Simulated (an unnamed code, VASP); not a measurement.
**Cs3Bi: VASP beside the unnamed code**

```
Cs Bi
1.0
     0.00000    4.63286    4.63286
     4.63286    0.00000    4.63286
     4.63286    4.63286    0.00000
Cs Bi
3 1
Direct
  0.25000 0.25000 0.25000
  0.75000 0.75000 0.75000
  0.50000 0.50000 0.50000
  0.00000 0.00000 0.00000
```

Alike in both runs: functional BLYP; dispersion D3(BJ); k mesh 4 × 4 × 4; occupations fermi-dirac, width 0.1 eV; no spin polarisation.

The unnamed code relaxed the structure, and its values are those at the end. VASP's run is a single point on that final structure, the one shown.

|  | VASP | unnamed code |
| --- | --- | --- |
| version | VASP 6.6.1 | unnamed code |
| potentials or method | VASP PAW PBE potentials, release 64 (Cs_sv, Bi_d), cutoff 500 eV | plane waves, PAW |
| valence electrons in the cell | 42 | 42 |

The unnamed code gave:

- pressure (GPa): 0.0

**Question.** Estimate VASP's values.

**Answer.** Pressure (GPa): 0.1.

VASP's potentials were made for PBE, not for BLYP.

Neither program's run includes spin-orbit coupling.
